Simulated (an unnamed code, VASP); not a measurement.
## Two plane-wave programs on Cu

POSCAR

```
Cu
1.0
   -1.4427933200      1.4427933200      1.3760814500
    1.4427933200     -1.4427933200      1.3760814500
    1.4427933200      1.4427933200     -1.3760814500
Cu
1
Direct
    0.0000000000      0.0000000000      0.0000000000
```

The input INCAR.step1:

```
SYSTEM = Cu
  ALGO = Normal
  EDIFF = 1E-4
  ENCUT = 520
  GGA = PE
  ISMEAR = -1
  LASPH = .TRUE.
  LCHARG = .FALSE.
  LREAL = .FALSE.
  LWAVE = .TRUE.
  NBANDS = 12
  NELM = 100
  PREC = Accurate
  SIGMA = 0.1
```

The input INCAR.step2:

```
SYSTEM = Cu
  ALGO = Normal
  EDIFF = 1E-7
  ENCUT = 520
  ISIF = 2
  ISMEAR = -1
  ISTART = 1
  LASPH = .TRUE.
  LCHARG = .FALSE.
  LMIXTAU = .TRUE.
  LREAL = .FALSE.
  LWAVE = .FALSE.
  METAGGA = R2SCAN
  NBANDS = 12
  NELM = 100
  PREC = Accurate
  SIGMA = 0.1
```

The input KPOINTS:

```
k-points
0
G
  20 20 20
  0 0 0
```

Input for the unnamed code:

```yaml
crystal:
  lattice:
    - [-1.44279332, 1.44279332, 1.37608145]
    - [1.44279332, -1.44279332, 1.37608145]
    - [1.44279332, 1.44279332, -1.37608145]
  atoms:
    - { symbol: Cu, position: [0.0, 0.0, 0.0] }
basis:
  ecutwfc: 500
kpoints:
  mp_grid: { grid: [20, 20, 20] }
hamiltonian:
  xc: r2scan
scf:
  occupations: { method: fermi_dirac, width: 0.1 }
output:
  forces: true
  stress: true
  eigenvalues: true
```

Alike in both runs: task single point; functional r2SCAN; k mesh 20 × 20 × 20; occupations fermi-dirac, width 0.1 eV; no spin polarisation.

|  | VASP | unnamed code |
| --- | --- | --- |
| version | VASP 6.6.1 | unnamed code |
| potentials or method | VASP PAW PBE potentials, release 64 (Cu) | scalar-relativistic, plane waves, PAW |
| plane-wave cutoff (eV) | 520 | 500 |
| valence electrons in the cell | 11 | 19 |

```tsv
	VASP	unnamed code	unnamed code less VASP
gap on the k mesh at the Fermi level (eV)	none	none	-
pressure (GPa)	1.0	0.3	-0.66
traceless stress, the component that is largest in VASP (GPa)	-0.15	-0.09	+0.065
```

VASP's potentials were made for PBE, not for r2SCAN. A gap of «none» marks a metal or a gap that the smearing closes. With one functional, cell and mesh, what is left measures potentials, basis and numerics. VASP's potentials hold 11 valence electrons a cell and the unnamed code's 19, so a difference there can come from the potentials and not from the codes.

How long it took:

|  | unnamed code | VASP |
| --- | --- | --- |
| wall time | 4.1 s | not given |
| run on | 1 thread | 1 core |
| processor | AMD EPYC 9R45 (Zen 5) | Intel Xeon Platinum 8259CL (Skylake/Cascade Lake) |
| launch command | `dft run input.yaml --threads 1 --pin off --max-ram 2560MiB --backend cpu --events-out ev --progress --plain --runs-dir out` | `mpirun -np 1 vasp_std > vasp.out` |

Each time is that of a single run on a shared host, so it is rough. A run may also have computed things that aren't shown. The unnamed code was a development build.
